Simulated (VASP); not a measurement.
Runs of VASP 6.6.1 on Zn. The structure is that of space group Fm-3m (No. 225), or close to it. The cells are those of the table. This isn't the form of Zn at room conditions, which is hcp.

```tsv
task	cell	k mesh	gap on the mesh (eV)	pressure (GPa)
relaxation of cell and atoms	relaxed from a = 2.676 Å, angles 60.0°, 1 atom	18 × 18 × 18	none	0.0
relaxation of cell and atoms	relaxed to 45 GPa from a = 2.467 Å, angles 60.0°, 1 atom	19 × 19 × 19	none	45.0
single point	a = 2.466 Å, angles 60.0°, 1 atom	19 × 19 × 19	none	(a)
single point	a = 2.467 Å, angles 60.0°, 1 atom	19 × 19 × 19	none	46.3
```

Alike in all rows: level LDA; potentials or basis VASP PAW LDA potentials, release 64 (Zn); no spin polarisation; cutoff (eV) 500; smearing fermi-dirac 0.08 eV.

**Question.** Fill in the values left out.

**Answer.** (a) 46.7.

Caveats: the cell stands under pressure (at least some runs); the cell is relaxed towards a set pressure, so the run minimises the enthalpy, not the energy (at least some runs).

A gap of «none» marks levels without a gap at the run's occupations.

Wall times: LDA single point (2 runs), 12 to 22 s each; LDA cell relaxation (2 runs), 37 to 44 s each. They ran on one MPI rank of Intel Xeon 8481C. Launch command: `mpirun -np 1 vasp_std > vasp.out`. This isn't a like-for-like benchmark. The hosts were shared with other jobs.
